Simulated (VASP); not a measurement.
# WSe2 in VASP: single point with HSE06

Aim: the single point of WSe2 with HSE06.

Program: VASP 6.6.1. These are calculated values, not measurements. Logs are shortened: lines on timing, memory, paths and dates and some standing lists are left out, and cuts for length are marked.

### 1 The cell of the first run

The cell holds a slab with vacuum, 3 atoms: a = 3.215 Å, b = 3.290 Å, c = 31.238 Å, α = 90.00°, β = 90.00°, γ = 119.25°.

### 2 Single point, HSE06 (uniaxial x strain -3.0%)

POSCAR

```
WSe2
1.0
    3.2149895971      0.0000000000      0.0000000000
   -1.6074947985      2.8703738804      0.0000000000
    0.0000000000      0.0000000000     31.2377754424
W Se
1 2
Direct
    0.3345561012      0.6691122024      0.2881127056
    0.6660552827      0.3321105654      0.3418535140
    0.6660552827      0.3321105654      0.2343718972
```

INCAR.step1

```
SYSTEM = WSe2
PREC = Accurate
ENCUT = 520
EDIFF = 1E-5
ISMEAR = 0
SIGMA = 0.01
LREAL = .FALSE.
LASPH = .TRUE.
NELM = 60
ALGO = Normal
ISIF = 2
LWAVE = .TRUE.
LDIPOL = .TRUE.
IDIPOL = 3
DIPOL = 0.5 0.5 0.288
NBANDS = 20
GGA = PE
```

INCAR.step2

```
SYSTEM = WSe2
PREC = Accurate
ENCUT = 520
EDIFF = 1E-7
ISMEAR = 0
SIGMA = 0.01
LREAL = .FALSE.
LASPH = .TRUE.
NELM = 60
ALGO = Normal
ISIF = 2
LWAVE = .FALSE.
LCHARG = .TRUE.
LDIPOL = .TRUE.
IDIPOL = 3
DIPOL = 0.5 0.5 0.288
GGA = PE
LHFCALC = .TRUE.
HFSCREEN = 0.2079
PRECFOCK = Normal
LELF = .TRUE.
LVHAR = .TRUE.
LVACPOTAV = .TRUE.
NBANDS = 20
ISTART = 1
```

KPOINTS

```
Automatic mesh
0
G
  6 6 1
  0 0 0
```

Potentials or basis: VASP PAW PBE potentials, release 64 (W_sv, Se).

On the command line:

```console
> cat potpaw_PBE.64/W_sv/POTCAR potpaw_PBE.64/Se/POTCAR > POTCAR
> cp INCAR.step1 INCAR
> mpirun -np 1 vasp_std > vasp.out
> cp INCAR.step2 INCAR
> mpirun -np 1 vasp_std > vasp.out
```

OUTCAR:

```text
SYSTEM = WSe2
   PREC = Accurate
   ENCUT = 520
   EDIFF = 1E-7
   ISMEAR = 0
   LREAL = .FALSE.
   LASPH = .TRUE.
   NELM = 60
   ISIF = 2
   GGA = PE
   LHFCALC = .TRUE.
   HFSCREEN = 0.2079
   PRECFOCK = Normal
   ISTART = 1

 ion  position               nearest neighbor table
   1  0.335  0.669  0.288-   2 2.52   3 2.52   2 2.52   3 2.52   2 2.54   3 2.54
   2  0.666  0.332  0.342-   1 2.52   1 2.52   1 2.54
   3  0.666  0.332  0.234-   1 2.52   1 2.52   1 2.54

  LATTYP: Found a base centered orthorhombic cell.
 ALAT       =     3.2149895971
 B/A-ratio  =     1.7856193892
 C/A-ratio  =     9.7162912970

  Lattice vectors:

 A1 = (   1.6074947985,  -2.8703738804,   0.0000000000)
 A2 = (   1.6074947986,   2.8703738804,   0.0000000000)
 A3 = (   0.0000000000,   0.0000000000,  31.2377754424)

Analysis of symmetry for initial positions (statically):
=====================================================================
 Subroutine PRICEL returns:
 Original cell was already a primitive cell.

 Routine SETGRP: Setting up the symmetry group for a
 base centered orthorhombic supercell.

 Subroutine GETGRP returns: Found  4 space group operations
 (whereof  2 operations were pure point group operations)
 out of a pool of  8 trial point group operations.

The static configuration has the point symmetry C_1h.
 The point group associated with its full space group is C_2v.

Analysis of symmetry for dynamics (positions and initial velocities):
=====================================================================
 Subroutine PRICEL returns:
 Original cell was already a primitive cell.

 Routine SETGRP: Setting up the symmetry group for a
 base centered orthorhombic supercell.

 Subroutine GETGRP returns: Found  4 space group operations
 (whereof  2 operations were pure point group operations)
 out of a pool of  8 trial point group operations.

The dynamic configuration has the point symmetry C_1h.
 The point group associated with its full space group is C_2v.

 Subroutine INISYM returns: Found  4 space group operations
 (whereof  2 operations are pure point group operations),
 and found     1 'primitive' translations

----------------------------------------------------------------------------------------

                                     Primitive cell

  volume of cell :     288.2691

  direct lattice vectors                    reciprocal lattice vectors
     3.214989597  0.000000000  0.000000000     0.311042997  0.174193335  0.000000000
    -1.607494799  2.870373880  0.000000000     0.000000000  0.348386671  0.000000000
     0.000000000  0.000000000 31.237775442     0.000000000  0.000000000  0.032012523

  length of vectors
     3.214989597  3.289845854 31.237775442     0.356498337  0.348386671  0.032012523

  position of ions in fractional coordinates (direct lattice)
     0.334556101  0.669112202  0.288112706
     0.666055283  0.332110565  0.341853514
     0.666055283  0.332110565  0.234371897

  ion indices of the primitive-cell ions
   primitive index   ion index
                 1           1
                 2           2
                 3           3

----------------------------------------------------------------------------------------

 KPOINTS: Automatic mesh

Automatic generation of k-mesh.
 Grid dimensions read from file:
 generate k-points for:    6    6    1

 Generating k-lattice:

  Cartesian coordinates                     Fractional coordinates (reciprocal lattice)
     0.051840500  0.029032223  0.000000000     0.166666667  0.000000000  0.000000000
     0.000000000  0.058064445  0.000000000     0.000000000  0.166666667  0.000000000
     0.000000000  0.000000000  0.032012523     0.000000000  0.000000000  1.000000000

  Length of vectors
     0.059416389  0.058064445  0.032012523

  Shift w.r.t. Gamma in fractional coordinates (k-lattice)
     0.000000000  0.000000000  0.000000000

 Subroutine IBZKPT returns following result:
 ===========================================

 Found     13 irreducible k-points:

 Following reciprocal coordinates:
            Coordinates               Weight
  0.000000  0.000000  0.000000      1.000000
  0.166667  0.000000  0.000000      4.000000
  0.333333  0.000000  0.000000      4.000000
  0.500000  0.000000  0.000000      2.000000
  0.000000  0.166667  0.000000      2.000000
  0.166667  0.166667  0.000000      4.000000
  0.333333  0.166667  0.000000      4.000000
  0.500000  0.166667  0.000000      4.000000
 -0.333333  0.166667  0.000000      2.000000
  0.000000  0.333333  0.000000      2.000000
  0.166667  0.333333  0.000000      4.000000
  0.333333  0.333333  0.000000      2.000000
  0.000000  0.500000  0.000000      1.000000
   k-points           NKPTS =     13   k-points in BZ     NKDIM =     36   number of bands    NBANDS=     20
   number of dos      NEDOS =    301   number of ions     NIONS =      3
   total plane-waves  NPLWV = 138240
   dimension x,y,z NGX =    24 NGY =   24 NGZ =  240
   dimension x,y,z NGXF=    48 NGYF=   48 NGZF=  480
   ions per type =               1   2
   NGX,Y,Z   is equivalent  to a cutoff of  12.41, 12.13, 12.77 a.u.
   NGXF,Y,Z  is equivalent  to a cutoff of  24.82, 24.26, 25.55 a.u.
 SYSTEM =  WSe2
   PREC   = accura    normal or accurate (medium, high low for compatibility)
   ISTART =      1    job   : 0-new  1-cont  2-samecut
   ICHARG =      0    charge: 1-file 2-atom 10-const
   ISPIN  =      1    spin polarized calculation?
   LNONCOLLINEAR =      F non collinear calculations
   LSORBIT =      F    spin-orbit coupling
   LASPH  =      T    aspherical Exc in radial PAW
   ENCUT  =  520.0 eV  38.22 Ry    6.18 a.u.   5.98  6.12 58.08*2*pi/ulx,y,z
   NELM   =     60;   NELMIN=  2; NELMDL=  0     # of ELM steps
   EDIFF  = 0.1E-06   stopping-criterion for ELM
   LREAL  =      F    real-space projection
   EDIFFG = 0.1E-05   stopping-criterion for IOM
   NSW    =      0    number of steps for IOM
   IBRION =     -1    ionic relax: 0-MD 1-quasi-New 2-CG
   NFREE  =      0    steps in history (QN), initial steepest desc. (CG)
   ISIF   =      2    stress and relaxation
   ISYM   =      3    0-nonsym 1-usesym 2-fastsym
   POTIM  = 0.5000    time-step for ionic-motion
   TEBEG  =    0.0;   TEEND  =   0.0 temperature during run
   PSTRESS=    0.0 pullay stress
   NELECT =      26.0000    total number of electrons
   NUPDOWN=      -1.0000    fix difference up-down
   EMIN   =  10.00;   EMAX   =-10.00  energy-range for DOS
   EFERMI =   0.00;   METHOD = LEGACY
   ISMEAR =     0;   SIGMA  =   0.01  broadening in eV -4-tet -1-fermi 0-gaus
   EFERMI_NEDOS =   21; number of points for ismear=-14 and -15
   IALGO  =     38    algorithm
   IMIX   =      1    mixing-type and parameters
     AMIX     =   0.40;   BMIX     =  1.00
     AMIX_MAG =   1.60;   BMIX_MAG =  1.00
  volume/ion in A,a.u.               =      96.09       648.45
  Fermi-wavevector in a.u.,A,eV,Ry     =   0.734176  1.387391  7.333727  0.539014
  Thomas-Fermi vector in A             =   1.827064
   LORBIT       =      0    0 simple, 1 ext, 2 COOP (PROOUT), +10 PAW based schemes
   GGA     = PE    functional components
   LHFCALC =     T    Hartree Fock is set to
   PRECFOCK=normal    Normal, Fast or Accurate (Low or Medium for compatibility)
   ENCUT4O =  -1.0   cutoff for four orbital integrals eV
   NKREDX  =     1    reduce k-point grid by
   NKREDY  =     1    reduce k-point grid by
   NKREDZ  =     1    reduce k-point grid by
   AEXX    =    0.2500 exact exchange contribution
   HFSCREEN=    0.2079 screening length (either q_TF or 0.3 A-1)
   HFSCREENC=   0.2079 screening length for correlation (either q_TF or 0.3 A-1)
   ENCUTFOCK=  -1.0 apply spherical cutoff to Coloumb kernel
   IVDW    =     0    specifies the selected vdW correction
   LEPSILON=     F    determine dielectric tensor
   LRPA    =     F    only Hartree local field effects (RPA)
 non-spin polarized calculation
 Gauss-broadening in eV      SIGMA  =   0.01
  energy-cutoff  :      520.00
  volume of cell :      288.27
 maximum number of plane-waves:      7830
  NGX = 18; NGY = 20; NGZ =180

 number of electron      26.0000000 magnetization

 dipolmoment           0.000000      0.000000     -0.000006 electrons x Angstroem

 Free energy of the ion-electron system (eV)
  ---------------------------------------------------
  ext. energy  EPLUGINS =         0.00000000
  ---------------------------------------------------
  free energy    TOTEN  =       -25.76442780 eV

  energy without entropy =      -25.76442780  energy(sigma->0) =      -25.76442780

 E-fermi :  -3.0204     XC(G=0):  -2.1461

 val. band max:       -3.1167794465   @ k =   0.3333   0.3333   0.0000
 cond. band min:      -0.9494700865   @ k =  -0.3333   0.1667   0.0000
 fundamental gap:      2.1673093601
 Fermi energy:        -3.0203605200

 k-point     1 :       0.0000    0.0000    0.0000
  band No.  band energies     occupation
      1     -81.1587      2.00000
      2     -43.9674      2.00000
      3     -43.8023      2.00000
      4     -43.7467      2.00000
      5     -19.5747      2.00000
      6     -18.1485      2.00000
[... 12 lines left out ...]
     19       2.0686      0.00000
     20       2.4214      0.00000

 k-point     2 :       0.1667    0.0000    0.0000
  band No.  band energies     occupation
      1     -81.1546      2.00000
      2     -43.9518      2.00000
      3     -43.8533      2.00000
      4     -43.8013      2.00000
      5     -19.0997      2.00000
      6     -17.9066      2.00000
[... 12 lines left out ...]
     19       2.6279      0.00000
     20       2.9745      0.00000

 k-point     3 :       0.3333    0.0000    0.0000
  band No.  band energies     occupation
      1     -81.1462      2.00000
      2     -44.0124      2.00000
      3     -43.9201      2.00000
      4     -43.8497      2.00000
      5     -17.9526      2.00000
      6     -17.3325      2.00000
[... 12 lines left out ...]
     19       4.0524      0.00000
     20       4.3082      0.00000

 k-point     4 :       0.5000    0.0000    0.0000
  band No.  band energies     occupation
      1     -81.1421      2.00000
      2     -44.0938      2.00000
      3     -43.9040      2.00000
      4     -43.8705      2.00000
      5     -17.1964      2.00000
      6     -16.9777      2.00000
[... 12 lines left out ...]
     19       4.6766      0.00000
     20       4.8550      0.00000

 k-point     5 :       0.0000    0.1667    0.0000
  band No.  band energies     occupation
      1     -81.1552      2.00000
      2     -43.9533      2.00000
      3     -43.8800      2.00000
      4     -43.7637      2.00000
      5     -19.1253      2.00000
      6     -17.9329      2.00000
[... 12 lines left out ...]
     19       2.6066      0.00000
     20       2.9523      0.00000
[... 100 lines left out ...]
      6     -17.4304      2.00000
[... 12 lines left out ...]
     19       3.9894      0.00000
     20       4.1548      0.00000

 k-point    11 :       0.1667    0.3333    0.0000
  band No.  band energies     occupation
      1     -81.1439      2.00000
      2     -44.0665      2.00000
      3     -43.9088      2.00000
      4     -43.8668      2.00000
      5     -17.3400      2.00000
      6     -17.0849      2.00000
[... 12 lines left out ...]
     19       5.1200      0.00000
     20       5.2596      0.00000

 k-point    12 :       0.3333    0.3333    0.0000
  band No.  band energies     occupation
      1     -81.1409      2.00000
      2     -44.0135      2.00000
      3     -43.9870      2.00000
      4     -43.8987      2.00000
      5     -16.8939      2.00000
      6     -16.8204      2.00000
[... 12 lines left out ...]
     19       4.2070      0.00000
     20       6.3178      0.00000

 k-point    13 :       0.0000    0.5000    0.0000
  band No.  band energies     occupation
      1     -81.1444      2.00000
      2     -44.1077      2.00000
      3     -43.9100      2.00000
      4     -43.8143      2.00000
      5     -17.3351      2.00000
      6     -17.1280      2.00000
[... 12 lines left out ...]
     19       4.8472      0.00000
     20       4.8630      0.00000

------------------------ aborting loop because EDIFF is reached ----------------------------------------

  FORCE on cell =-STRESS in cart. coord.  units (eV):
  Direction    XX          YY          ZZ          XY          YZ          ZX
  --------------------------------------------------------------------------------------
  -------------------------------------------------------------------------------------
  Total        1.4373880     -0.6673772     -0.7500806     -0.0000000      0.0000000      0.0000000
  in kB        7.9888903     -3.7092306     -4.1688892     -0.0000000      0.0000000      0.0000000
  external PRESSURE =       0.0369235 kB  Pullay stress =       0.0000000 kB

 VOLUME and BASIS-vectors are now :
 -----------------------------------------------------------------------------
  energy-cutoff  :      520.00
  volume of cell :      288.27
      direct lattice vectors                 reciprocal lattice vectors
     3.214989597  0.000000000  0.000000000     0.311042997  0.174193335  0.000000000
    -1.607494799  2.870373880  0.000000000     0.000000000  0.348386671  0.000000000
     0.000000000  0.000000000 31.237775442     0.000000000  0.000000000  0.032012523

 POSITION                                       TOTAL-FORCE (eV/Angst)
 -----------------------------------------------------------------------------------
      0.00000      1.92060      9.00000        -0.000000     -0.011806      0.000000
      1.60749      0.95328     10.67874         0.000000      0.005903     -0.219295
      1.60749      0.95328      7.32126         0.000000      0.005903      0.219295
 -----------------------------------------------------------------------------------
    total drift:                                0.000000      0.000120     -0.000001

  FREE ENERGIE OF THE ION-ELECTRON SYSTEM (eV)
  ---------------------------------------------------
  free  energy   TOTEN  =       -25.7644277999 eV

  energy  without entropy=      -25.7644277999  energy(sigma->0) =      -25.76442780

 vacuum level on the upper side and lower side of the slab         2.325         2.325
```

Run time: 1.8 h. Hardware: 1 thread of Intel Xeon Platinum 8259CL at 2.50GHz (Skylake/Cascade Lake), shared host; peak memory 0.59 GiB.

Results:

```yaml
Free_energy: -25.7644 eV
Largest_force: 0.219 eV/Å
Band_gap_on_the_k_mesh: 2.17 eV (least direct gap 2.21 eV)
```

Forces in eV/Å, atoms in the order of the input:
```
W    0.000 -0.012  0.000
Se   0.000  0.006 -0.219
Se   0.000  0.006  0.219
```

Caveat: the cell differs from its parent crystal (uniaxial x strain -3.0%); the PAW data sets were made with another functional, which shifts forces and pressure a little; spin-orbit coupling is left out, which moves the levels of the heavy elements.
